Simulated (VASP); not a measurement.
# Rb in VASP: single point with LDA

Aim: the single point of Rb with LDA.

All numbers are computed with VASP 6.6.1; they aren't measurements. Logs are shortened: lines on timing, memory, paths and dates and some standing lists are left out, and cuts for length are marked.

### Step 1. The cell of the first run

The cell holds a molecule in a box, 1 atom: a = 15.000 Å, b = 15.500 Å, c = 16.000 Å, α = 90.00°, β = 90.00°, γ = 90.00°.

### Step 2. Single point, LDA, collinear spin

Input file INCAR:

```
ALGO     = Normal         # electronic algorithm
EDIFF    = 1E-6           # SCF threshold, eV
ENCUT    = 400            # plane-wave cutoff, eV
GGA      = CA             # functional
GGA_COMPAT= False        
ISIF     = 2              # what is computed and relaxed
ISMEAR   = 0              # smearing method
ISPIN    = 2              # spin polarisation
ISYM     = 0            
LASPH    = True           # aspherical terms in the spheres
LCHARG   = False          # write CHGCAR
LORBIT   = 11             # projections on sites
LREAL    = False          # projectors in reciprocal space
LWAVE    = False          # write WAVECAR
MAGMOM   = 1              # initial moments
NBANDS   = 14             # bands
NELM     = 200            # most SCF steps
NELMDL   = -8           
PREC     = Accurate       # precision mode
SIGMA    = 0.005          # smearing width, eV
```

Input file KPOINTS:

```
k-points
0
Gamma
  1 1 1
```

Input file POSCAR:

```
Rb
1.0
   15.0000000000      0.0000000000      0.0000000000
    0.0000000000     15.5000000000      0.0000000000
    0.0000000000      0.0000000000     16.0000000000
Rb
1
Direct
    0.5000000000      0.5000000000      0.5000000000
```

Potentials or basis: VASP PAW LDA potentials, release 64 (Rb_sv).

Command:

```sh
cat potpaw_LDA.64/Rb_sv/POTCAR > POTCAR
mpirun -np 1 vasp_gam > vasp.out
```

OUTCAR:

```text
EDIFF = 1E-6
   ENCUT = 400
   GGA = CA
   ISIF = 2
   ISMEAR = 0
   ISPIN = 2
   ISYM = 0
   LASPH = True
   LORBIT = 11
   LREAL = False
   NELM = 200
   NELMDL = -8
   PREC = Accurate

 ion  position               nearest neighbor table
   1  0.500  0.500  0.500-

IMPORTANT INFORMATION: All symmetrisations will be switched off!
NOSYMM: (Re-)initialisation of all symmetry stuff for point group C_1.

----------------------------------------------------------------------------------------

                                     Primitive cell

  volume of cell :    3720.0000

  direct lattice vectors                    reciprocal lattice vectors
    15.000000000  0.000000000  0.000000000     0.066666667  0.000000000  0.000000000
     0.000000000 15.500000000  0.000000000     0.000000000  0.064516129  0.000000000
     0.000000000  0.000000000 16.000000000     0.000000000  0.000000000  0.062500000

  length of vectors
    15.000000000 15.500000000 16.000000000     0.066666667  0.064516129  0.062500000

  position of ions in fractional coordinates (direct lattice)
     0.500000000  0.500000000  0.500000000

  ion indices of the primitive-cell ions
   primitive index   ion index
                 1           1

----------------------------------------------------------------------------------------

 KPOINTS: k-points

Automatic generation of k-mesh.
 Grid dimensions read from file:
 generate k-points for:    1    1    1

 Generating k-lattice:

  Cartesian coordinates                     Fractional coordinates (reciprocal lattice)
     0.066666667  0.000000000  0.000000000     1.000000000  0.000000000  0.000000000
     0.000000000  0.064516129  0.000000000     0.000000000  1.000000000  0.000000000
     0.000000000  0.000000000  0.062500000     0.000000000  0.000000000  1.000000000

  Length of vectors
     0.066666667  0.064516129  0.062500000

  Shift w.r.t. Gamma in fractional coordinates (k-lattice)
     0.000000000  0.000000000  0.000000000

 Subroutine IBZKPT returns following result:
 ===========================================

 Found      1 irreducible k-points:

 Following reciprocal coordinates:
[... 33 lines left out ...]
   EMIN   =  10.00;   EMAX   =-10.00  energy-range for DOS
   EFERMI =   0.00;   METHOD = LEGACY
   ISMEAR =     0;   SIGMA  =   0.01  broadening in eV -4-tet -1-fermi 0-gaus
   EFERMI_NEDOS =   21; number of points for ismear=-14 and -15
   IALGO  =     38    algorithm
   IMIX   =      4    mixing-type and parameters
     AMIX     =   0.40;   BMIX     =  1.00
     AMIX_MAG =   1.60;   BMIX_MAG =  1.00
  volume/ion in A,a.u.               =    3720.00     25103.80
  Fermi-wavevector in a.u.,A,eV,Ry     =   0.219773  0.415311  0.657165  0.048300
  Thomas-Fermi vector in A             =   0.999635
   LORBIT       =     11    0 simple, 1 ext, 2 COOP (PROOUT), +10 PAW based schemes
   GGA     = CA    functional components
   LHFCALC =     F    Hartree Fock is set to
   AEXX    =    0.0000 exact exchange contribution
   IVDW    =     0    specifies the selected vdW correction
   LEPSILON=     F    determine dielectric tensor
   LRPA    =     F    only Hartree local field effects (RPA)
 spin polarized calculation
 Gauss-broadening in eV      SIGMA  =   0.01
  energy-cutoff  :      400.00
  volume of cell :     3720.00
 maximum number of plane-waves:     33758
 NGX is ok and might be reduce to    98

 number of electron       9.0000000 magnetization       1.0000000

 Free energy of the ion-electron system (eV)
  ---------------------------------------------------
  ext. energy  EPLUGINS =         0.00000000
  ---------------------------------------------------
  free energy    TOTEN  =        -0.12842194 eV

  energy without entropy =       -0.12842194  energy(sigma->0) =       -0.12842194

 E-fermi :  -2.4174     XC(G=0):  -0.5531

 val. band max:       -2.4683879042   @ k =   0.0000   0.0000   0.0000
 cond. band min:      -1.8718519635   @ k =   0.0000   0.0000   0.0000
 fundamental gap:      0.5965359408
 Fermi energy:        -2.4173563327

 spin component 1

 k-point     1 :       0.0000    0.0000    0.0000
  band No.  band energies     occupation
      1     -31.7889      1.00000
      2     -15.9328      1.00000
      3     -15.9328      1.00000
      4     -15.9328      1.00000
      5      -2.4684      1.00000
      6      -0.8164      0.00000
      7      -0.8125      0.00000
      8      -0.8075      0.00000
      9      -0.1691      0.00000
     10      -0.1004      0.00000
     11      -0.0934      0.00000
     12      -0.0101      0.00000
     13      -0.0064      0.00000
     14      -0.0036      0.00000
 Fermi energy:        -2.4173563327

 spin component 2

 k-point     1 :       0.0000    0.0000    0.0000
  band No.  band energies     occupation
      1     -31.7509      1.00000
      2     -15.8640      1.00000
      3     -15.8640      1.00000
      4     -15.8640      1.00000
      5      -1.8719      0.00000
      6      -0.3648      0.00000
      7      -0.3565      0.00000
      8      -0.3464      0.00000
      9      -0.0932      0.00000
     10       0.1808      0.00000
     11       0.1826      0.00000
     12       0.3839      0.00000
     13       0.3927      0.00000
     14       0.3991      0.00000

------------------------ aborting loop because EDIFF is reached ----------------------------------------

  FORCE on cell =-STRESS in cart. coord.  units (eV):
  Direction    XX          YY          ZZ          XY          YZ          ZX
  --------------------------------------------------------------------------------------
  -------------------------------------------------------------------------------------
  Total       -0.0094683     -0.0077169     -0.0062494     -0.0000000     -0.0000000     -0.0000000
  in kB       -0.0040779     -0.0033236     -0.0026916     -0.0000000     -0.0000000     -0.0000000
  external PRESSURE =      -0.0033644 kB  Pullay stress =       0.0000000 kB

 VOLUME and BASIS-vectors are now :
 -----------------------------------------------------------------------------
  energy-cutoff  :      400.00
  volume of cell :     3720.00
      direct lattice vectors                 reciprocal lattice vectors
    15.000000000  0.000000000  0.000000000     0.066666667  0.000000000  0.000000000
     0.000000000 15.500000000  0.000000000     0.000000000  0.064516129  0.000000000
     0.000000000  0.000000000 16.000000000     0.000000000  0.000000000  0.062500000

 POSITION                                       TOTAL-FORCE (eV/Angst)
 -----------------------------------------------------------------------------------
      7.50000      7.75000      8.00000         0.000000     -0.000000     -0.000000
 -----------------------------------------------------------------------------------
    total drift:                                0.000000     -0.000000     -0.000000

  FREE ENERGIE OF THE ION-ELECTRON SYSTEM (eV)
  ---------------------------------------------------
  free  energy   TOTEN  =        -0.1284219352 eV

  energy  without entropy=       -0.1284219352  energy(sigma->0) =       -0.12842194

 total charge

# of ion       s       p       d       tot
------------------------------------------
    1        1.977   5.300   0.000   7.277

 magnetization (x)

# of ion       s       p       d       tot
------------------------------------------
    1        0.050  -0.003   0.000   0.046
```

OSZICAR:

```text
N       E                     dE             d eps       ncg     rms          rms(c)
DAV:   1     0.963970434106E+02    0.96397E+02   -0.14551E+03    72   0.219E+02
DAV:   2     0.301995707099E+02   -0.66197E+02   -0.64852E+02   100   0.459E+01
[... 14 lines left out ...]
DAV:  17    -0.128267517830E+00   -0.14547E-03   -0.13552E-06    56   0.227E-03    0.159E-03
DAV:  18    -0.128346871996E+00   -0.79354E-04   -0.91547E-07    62   0.166E-03    0.107E-03
DAV:  19    -0.128406842464E+00   -0.59970E-04   -0.67045E-07    62   0.106E-03    0.886E-04
DAV:  20    -0.128419316031E+00   -0.12474E-04   -0.64773E-07    68   0.741E-04    0.647E-04
DAV:  21    -0.128422453051E+00   -0.31370E-05   -0.69288E-07    62   0.715E-04    0.340E-04
DAV:  22    -0.128421935223E+00    0.51783E-06   -0.12766E-07    74   0.327E-04
   1 F= -.12842194E+00 E0= -.12842194E+00  d E =-.811722E-48  mag=     1.0000
```

stdout:

```text
POSCAR found type information on POSCAR Rb
 POSCAR found :  1 types and       1 ions
 scaLAPACK will be used
 LDA part: xc-table for (Slater(with rela. corr.)+CA(PZ))
 , standard interpolation
 POSCAR, INCAR and KPOINTS ok, starting setup
 FFT: planning ... GRIDC
 FFT: planning ... GRID_SOFT
 FFT: planning ... GRID
 WAVECAR not read
 entering main loop
```

Wall time 3.4 min (1 thread of Intel Xeon 8481C, shared host); peak memory 1.3 GiB.

What came out:

```
Free energy                                           : -0.1284 eV
Gap between the frontier levels                       : 0.60 eV
Net moment                                            : 1.00 μB per cell
Site moments                                          : Rb +0.05 μB
Valence electrons inside the program's atomic spheres : Rb 7.28
```
